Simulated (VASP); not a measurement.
## Th: single point with PBE

Crystal: Th.

```
CELL_PARAMETERS angstrom
-2.05500 2.05500 2.05500
2.05500 -2.05500 2.05500
2.05500 2.05500 -2.05500
ATOMIC_POSITIONS crystal
Th 0.00000 0.00000 0.00000
```

This isn't the form of Th at room conditions, which is fcc.

```yaml
Program: VASP 6.6.1
Task: single point
Functional: PBE
Potentials_or_basis: VASP PAW PBE potentials, release 64 (Th)
Cutoff: 400 eV
k_mesh: 13 × 13 × 13
Occupations: fermi-dirac, width 0.03 eV
Spin: no spin polarisation
Dipole_correction: no
k_mesh_for_the_DOS: 20 × 20 × 20
Occupations_for_the_DOS: tetrahedron
Further_INCAR_settings: ALGO = Normal; EDIFF = 1e-06; NBANDS = 12
```

* Valence electrons inside the program's atomic spheres: Th 9.40

Levels at points of the mesh, in eV from the Fermi level:
```
           k point  band 4  band 5  band 6  band 7  band 8  band 9
(0.00, 0.00, 0.00)  -16.60   -4.61    1.16    1.16    1.16    1.27
(0.50, 0.00, 0.00)  -16.63   -2.74   -0.73    1.19    1.51    2.00
(0.50, 0.50, 0.50)  -17.89   -2.60   -2.60    1.50    1.92    1.92
```

Run time: 45 s on 1 thread of Intel(R) Xeon(R) Platinum 8259CL CPU @ 2.50GHz (Skylake/Cascade Lake), with other jobs on the host, peak memory 0.23 GiB.

Caveat: spin-orbit coupling is left out, which moves the levels of the heavy elements.
